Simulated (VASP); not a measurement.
# Hf in VASP: further runs, part 2 of 3

VASP 6.6.1. Earlier steps stand in the parts before.

## (4) Electric field gradients, PBE (volume scaled by 1.02)

INCAR reads:

```
SYSTEM = Hf
  ALGO = Normal
  EDIFF = 1E-8
  ENCUT = 520
  GGA = PE
  ISIF = 2
  ISMEAR = -1
  LASPH = .True.
  LCHARG = .False.
  LEFG = .True.
  LREAL = .False.
  LWAVE = .False.
  NBANDS = 11
  NELM = 100
  PREC = Accurate
  SIGMA = 0.08
```

KPOINTS reads:

```
k-points
0
Gamma
  16 16 16
  0 0 0
```

POSCAR reads:

```
Hf
1.0
   -1.7853448643      1.7853448643      1.7853448643
    1.7853448643     -1.7853448643      1.7853448643
    1.7853448643      1.7853448643     -1.7853448643
Hf
1
Direct
    0.0000000000      0.0000000000      0.0000000000
```

Potentials or basis: VASP PAW PBE potentials, release 64 (Hf_pv).

Launch:

```console
> cat potpaw_PBE.64/Hf_pv/POTCAR > POTCAR
> mpirun -np 1 vasp_std > vasp.out
```

OUTCAR:

```text
SYSTEM = Hf
   EDIFF = 1E-8
   ENCUT = 520
   GGA = PE
   ISIF = 2
   ISMEAR = -1
   LASPH = .True.
   LREAL = .False.
   NELM = 100
   PREC = Accurate

 ion  position               nearest neighbor table
   1  0.000  0.000  0.000-

  LATTYP: Found a body centered cubic cell.
 ALAT       =     3.5706897286

  Lattice vectors:

 A1 = (  -1.7853448643,   1.7853448643,   1.7853448643)
 A2 = (   1.7853448643,  -1.7853448643,   1.7853448643)
 A3 = (   1.7853448643,   1.7853448643,  -1.7853448643)

Analysis of symmetry for initial positions (statically):
=====================================================================
 Subroutine PRICEL returns:
 Original cell was already a primitive cell.

 Routine SETGRP: Setting up the symmetry group for a
 body centered cubic supercell.

 Subroutine GETGRP returns: Found 48 space group operations
[... 9 lines left out ...]

 Routine SETGRP: Setting up the symmetry group for a
 body centered cubic supercell.

 Subroutine GETGRP returns: Found 48 space group operations
[... 11 lines left out ...]
                                     Primitive cell

  volume of cell :      22.7628

  direct lattice vectors                    reciprocal lattice vectors
    -1.785344864  1.785344864  1.785344864     0.000000000  0.280057937  0.280057937
     1.785344864 -1.785344864  1.785344864     0.280057937  0.000000000  0.280057937
     1.785344864  1.785344864 -1.785344864     0.280057937  0.280057937  0.000000000

  length of vectors
     3.092308014  3.092308014  3.092308014     0.396061733  0.396061733  0.396061733

  position of ions in fractional coordinates (direct lattice)
     0.000000000  0.000000000  0.000000000

  ion indices of the primitive-cell ions
   primitive index   ion index
                 1           1

----------------------------------------------------------------------------------------

 KPOINTS: k-points

Automatic generation of k-mesh.
 Grid dimensions read from file:
 generate k-points for:   16   16   16

 Generating k-lattice:

  Cartesian coordinates                     Fractional coordinates (reciprocal lattice)
     0.000000000  0.017503621  0.017503621     0.062500000  0.000000000  0.000000000
     0.017503621  0.000000000  0.017503621     0.000000000  0.062500000  0.000000000
     0.017503621  0.017503621  0.000000000     0.000000000  0.000000000  0.062500000

  Length of vectors
     0.024753858  0.024753858  0.024753858

  Shift w.r.t. Gamma in fractional coordinates (k-lattice)
     0.000000000  0.000000000  0.000000000

 Subroutine IBZKPT returns following result:
 ===========================================

 Found    145 irreducible k-points:

 Following reciprocal coordinates:
            Coordinates               Weight
  0.000000  0.000000  0.000000      1.000000
  0.062500  0.000000  0.000000     12.000000
  0.125000  0.000000  0.000000     12.000000
  0.187500  0.000000  0.000000     12.000000
  0.250000  0.000000  0.000000     12.000000
  0.312500  0.000000  0.000000     12.000000
[... 16 lines left out ...]
  0.187500  0.187500  0.000000     24.000000
  0.250000  0.187500 -0.000000     48.000000
 [... further k-points ...]
[... 23 lines left out ...]
   NFREE  =      0    steps in history (QN), initial steepest desc. (CG)
   ISIF   =      2    stress and relaxation
   ISYM   =      2    0-nonsym 1-usesym 2-fastsym
   POTIM  = 0.5000    time-step for ionic-motion
   TEBEG  =    0.0;   TEEND  =   0.0 temperature during run
   PSTRESS=    0.0 pullay stress
   NELECT =      10.0000    total number of electrons
   NUPDOWN=      -1.0000    fix difference up-down
   EMIN   =  10.00;   EMAX   =-10.00  energy-range for DOS
   EFERMI =   0.00;   METHOD = LEGACY
   ISMEAR =    -1;   SIGMA  =   0.08  broadening in eV -4-tet -1-fermi 0-gaus
   EFERMI_NEDOS =   21; number of points for ismear=-14 and -15
   IALGO  =     38    algorithm
   IMIX   =      4    mixing-type and parameters
     AMIX     =   0.40;   BMIX     =  1.00
     AMIX_MAG =   1.60;   BMIX_MAG =  1.00
  volume/ion in A,a.u.               =      22.76       153.61
  Fermi-wavevector in a.u.,A,eV,Ry     =   1.244513  2.351788 21.072869  1.548812
  Thomas-Fermi vector in A             =   2.378776
   LORBIT       =      0    0 simple, 1 ext, 2 COOP (PROOUT), +10 PAW based schemes
   GGA     = PE    functional components
   LHFCALC =     F    Hartree Fock is set to
   AEXX    =    0.0000 exact exchange contribution
   IVDW    =     0    specifies the selected vdW correction
   LEPSILON=     F    determine dielectric tensor
   LRPA    =     F    only Hartree local field effects (RPA)
 non-spin polarized calculation
  energy-cutoff  :      520.00
  volume of cell :       22.76
 maximum number of plane-waves:       630
   NGX = 11   NGY = 11   NGZ = 11

 number of electron      10.0000002 magnetization

 Free energy of the ion-electron system (eV)
  ---------------------------------------------------
  ext. energy  EPLUGINS =         0.00000000
  ---------------------------------------------------
  free energy    TOTEN  =        -9.75996376 eV

  energy without entropy =       -9.71841258  energy(sigma->0) =       -9.73918817

 E-fermi :   4.4574     XC(G=0): -11.2050

 val. band max:        4.4427110653   @ k =   0.2500   0.2500   0.0000
 cond. band min:       4.4601220987   @ k =   0.3125   0.1250   0.1250
 fundamental gap:      0.0174110334
 Fermi energy:         4.4573881754

 k-point     1 :       0.0000    0.0000    0.0000
  band No.  band energies     occupation
      1     -25.4418      2.00000
      2     -25.4418      2.00000
      3     -25.4418      2.00000
      4      -2.5209      2.00000
      5       5.9750      0.00000
      6       5.9750      0.00000
      7       5.9750      0.00000
      8       8.7051      0.00000
      9       8.7051      0.00000
     10      17.6617      0.00000
     11      17.6617      0.00000
[... 309 lines left out ...]
 k-point    24 :       0.2500    0.1875   -0.0000
  band No.  band energies     occupation
      1     -26.0473      2.00000
      2     -25.6920      2.00000
      3     -25.5075      2.00000
      4       1.3076      2.00000
      5       4.0233      1.99124
      6       4.5073      0.69793
      7       8.1342      0.00000
      8       9.3990      0.00000
      9      10.7892      0.00000
     10      15.2494      0.00000
     11      17.6618      0.00000

 [... further k-points ...]
[... 5 lines left out ...]
  --------------------------------------------------------------------------------------
  -------------------------------------------------------------------------------------
  Total       -0.3189571     -0.3189571     -0.3189571      0.0000000     -0.0000000     -0.0000000
  in kB      -22.4500070    -22.4500070    -22.4500070      0.0000000     -0.0000000     -0.0000000
  external PRESSURE =     -22.4500070 kB  Pullay stress =       0.0000000 kB

 VOLUME and BASIS-vectors are now :
 -----------------------------------------------------------------------------
  energy-cutoff  :      520.00
  volume of cell :       22.76
      direct lattice vectors                 reciprocal lattice vectors
    -1.785344864  1.785344864  1.785344864     0.000000000  0.280057937  0.280057937
     1.785344864 -1.785344864  1.785344864     0.280057937  0.000000000  0.280057937
     1.785344864  1.785344864 -1.785344864     0.280057937  0.280057937  0.000000000

 POSITION                                       TOTAL-FORCE (eV/Angst)
 -----------------------------------------------------------------------------------
      0.00000      0.00000      0.00000         0.000000      0.000000      0.000000
 -----------------------------------------------------------------------------------
    total drift:                                0.000000      0.000000      0.000000

  FREE ENERGIE OF THE ION-ELECTRON SYSTEM (eV)
  ---------------------------------------------------
  free  energy   TOTEN  =        -9.7599637627 eV

  energy  without entropy=       -9.7184125832  energy(sigma->0) =       -9.73918817

 Electric field gradients (V/A^2)
---------------------------------------------------------------------
 ion       V_xx      V_yy      V_zz      V_xy      V_xz      V_yz
---------------------------------------------------------------------
   1      -0.000     0.000    -0.000    -0.000    -0.000    -0.000
---------------------------------------------------------------------

 Electric field gradients after diagonalization (V/A^2)
 (convention: |V_zz| > |V_xx| > |V_yy|)
----------------------------------------------------------------------
 ion       V_xx      V_yy      V_zz     asymmetry (V_yy - V_xx)/ V_zz
----------------------------------------------------------------------
   1       0.000     0.000    -0.001       0.000
----------------------------------------------------------------------

           NMR quadrupolar parameters

 Cq : quadrupolar parameter    Cq=e*Q*V_zz/h
 eta: asymmetry parameters     (V_yy - V_xx)/ V_zz
 Q  : nuclear electric quadrupole moment in mb (millibarn)
----------------------------------------------------------------------
 ion       Cq(MHz)       eta       Q (mb)
----------------------------------------------------------------------
   1      -0.000       0.000       1.000
----------------------------------------------------------------------
```

stdout:

```text
POSCAR found type information on POSCAR Hf
 POSCAR found :  1 types and       1 ions
 scaLAPACK will be used
 LDA part: xc-table for (Slater+PW92), standard interpolation
 POSCAR, INCAR and KPOINTS ok, starting setup
 FFT: planning ... GRIDC
 FFT: planning ... GRID_SOFT
 FFT: planning ... GRID
 WAVECAR not read
 entering main loop
ion   1
```

Wall time 23 s (1 thread of Intel Xeon 6975P-C, shared host); peak memory 0.16 GiB.

What came out:

```yaml
Free_energy: -9.7600 eV
Pressure: -2.2 GPa
Band_gap_on_the_k_mesh: zero (band 5 reaches 5.97 eV, above the bottom of band 6 at 3.74 eV)
```

Levels at points of the mesh, in eV from the Fermi level:
```csv
k point,band 3,band 4,band 5,band 6,band 7,band 8
"(0.00, 0.00, 0.00)",-29.90,-6.98,1.52,1.52,1.52,4.25
"(0.50, 0.00, 0.00)",-29.90,-3.32,-0.46,1.00,4.07,5.05
"(0.50, 0.50, 0.50)",-30.44,-2.49,-2.49,6.65,6.65,6.65
```

Caveat: without QUAD_EFG the Cq values of the log hold for a quadrupole moment of 1 mb, not for the nuclei; spin-orbit coupling is left out, which moves the levels of the heavy elements.

## (5) Electric field gradients, PBE (volume scaled by 1.06)

INCAR reads:

```
ALGO     = Normal         # electronic algorithm
EDIFF    = 1E-8           # SCF threshold, eV
ENCUT    = 520            # plane-wave cutoff, eV
GGA      = PE             # functional
ISIF     = 2              # what is computed and relaxed
ISMEAR   = -1             # smearing method
LASPH    = True           # aspherical terms in the spheres
LCHARG   = False          # write CHGCAR
LEFG     = True         
LREAL    = False          # projectors in reciprocal space
LWAVE    = False          # write WAVECAR
NBANDS   = 11             # bands
NELM     = 80             # most SCF steps
PREC     = Accurate       # precision mode
SIGMA    = 0.08           # smearing width, eV
```

KPOINTS reads:

```
k-points
0
Gamma
  16 16 16
```

POSCAR reads:

```
Hf
1.0
   -1.8083841133      1.8083841133      1.8083841133
    1.8083841133     -1.8083841133      1.8083841133
    1.8083841133      1.8083841133     -1.8083841133
Hf
1
Direct
    0.0000000000      0.0000000000      0.0000000000
```

Potentials or basis: VASP PAW PBE potentials, release 64 (Hf_pv).

Launch:

```console
> cat potpaw_PBE.64/Hf_pv/POTCAR > POTCAR
> mpirun -np 1 vasp_std > vasp.out
```

OUTCAR:

```text
EDIFF = 1E-8
   ENCUT = 520
   GGA = PE
   ISIF = 2
   ISMEAR = -1
   LASPH = True
   LREAL = False
   NELM = 80
   PREC = Accurate

 ion  position               nearest neighbor table
   1  0.000  0.000  0.000-

  LATTYP: Found a body centered cubic cell.
 ALAT       =     3.6167682266

  Lattice vectors:

 A1 = (  -1.8083841133,   1.8083841133,   1.8083841133)
[... 542 lines left out ...]
    total drift:                               -0.000000      0.000000      0.000000

  FREE ENERGIE OF THE ION-ELECTRON SYSTEM (eV)
  ---------------------------------------------------
  free  energy   TOTEN  =        -9.7379598753 eV

  energy  without entropy=       -9.6934909654  energy(sigma->0) =       -9.71572542

 Electric field gradients (V/A^2)
---------------------------------------------------------------------
 ion       V_xx      V_yy      V_zz      V_xy      V_xz      V_yz
---------------------------------------------------------------------
   1       0.000    -0.000     0.000    -0.000    -0.000    -0.000
---------------------------------------------------------------------

 Electric field gradients after diagonalization (V/A^2)
 (convention: |V_zz| > |V_xx| > |V_yy|)
----------------------------------------------------------------------
 ion       V_xx      V_yy      V_zz     asymmetry (V_yy - V_xx)/ V_zz
----------------------------------------------------------------------
   1       0.000     0.000    -0.000       0.000
----------------------------------------------------------------------

           NMR quadrupolar parameters

 Cq : quadrupolar parameter    Cq=e*Q*V_zz/h
 eta: asymmetry parameters     (V_yy - V_xx)/ V_zz
 Q  : nuclear electric quadrupole moment in mb (millibarn)
----------------------------------------------------------------------
 ion       Cq(MHz)       eta       Q (mb)
----------------------------------------------------------------------
   1      -0.000       0.000       1.000
----------------------------------------------------------------------
```

OSZICAR:

```text
N       E                     dE             d eps       ncg     rms          rms(c)
DAV:   1     0.130482885432E+02    0.13048E+02   -0.56914E+03  3230   0.833E+02
DAV:   2    -0.966668261024E+01   -0.22715E+02   -0.22014E+02  3893   0.155E+02
DAV:   3    -0.101188267755E+02   -0.45214E+00   -0.44725E+00  3946   0.152E+01
DAV:   4    -0.101208950193E+02   -0.20682E-02   -0.20678E-02  3648   0.124E+00
DAV:   5    -0.101209075670E+02   -0.12548E-04   -0.12547E-04  3970   0.839E-02    0.440E+01
DAV:   6    -0.983218109641E+01    0.28873E+00   -0.25076E-01  3517   0.366E+00    0.253E+01
DAV:   7    -0.974205953394E+01    0.90122E-01   -0.33181E-01  3610   0.407E+00    0.110E+00
DAV:   8    -0.973795720804E+01    0.41023E-02   -0.22881E-02  3529   0.108E+00    0.157E-01
DAV:   9    -0.973795423950E+01    0.29685E-05   -0.30975E-04  4121   0.159E-01    0.543E-02
DAV:  10    -0.973796011611E+01   -0.58766E-05   -0.26064E-05  3746   0.394E-02    0.303E-02
DAV:  11    -0.973795996845E+01    0.14767E-06   -0.31694E-06  3825   0.132E-02    0.185E-03
DAV:  12    -0.973795992927E+01    0.39175E-07   -0.48271E-08  3826   0.207E-03    0.264E-03
DAV:  13    -0.973795986986E+01    0.59409E-07   -0.16205E-09  2276   0.355E-04    0.115E-04
DAV:  14    -0.973795987530E+01   -0.54332E-08   -0.19130E-10  2018   0.127E-04
   1 F= -.97379599E+01 E0= -.97157254E+01  d E =-.444689E-01
```

stdout:

```text
POSCAR found type information on POSCAR Hf
 POSCAR found :  1 types and       1 ions
 scaLAPACK will be used
 LDA part: xc-table for (Slater+PW92), standard interpolation
 POSCAR, INCAR and KPOINTS ok, starting setup
 FFT: planning ... GRIDC
 FFT: planning ... GRID_SOFT
 FFT: planning ... GRID
 WAVECAR not read
 entering main loop
ion   1
```

Wall time 27 s (1 thread of Intel Xeon 6975P-C, shared host); peak memory 0.16 GiB.

What came out:

```
Free energy            : -9.7380 eV
Pressure               : -5.6 GPa
Band gap on the k mesh : zero (band 5 reaches 5.69 eV, above the bottom of band 6 at 3.51 eV)
```

Levels at points of the mesh, in eV from the Fermi level:
```csv
k point,band 2,band 3,band 4,band 5,band 6,band 7,band 8,band 9
"(0.00, 0.00, 0.00)",-30.06,-30.06,-6.86,1.48,1.48,1.48,4.10,4.10
"(0.50, 0.00, 0.00)",-30.28,-30.06,-3.21,-0.41,0.87,3.90,4.85,7.12
"(0.50, 0.50, 0.50)",-30.53,-30.53,-2.34,-2.34,6.36,6.36,6.36,6.80
```

Caveat: without QUAD_EFG the Cq values of the log hold for a quadrupole moment of 1 mb, not for the nuclei; spin-orbit coupling is left out, which moves the levels of the heavy elements.

[end of part 2 of 3]
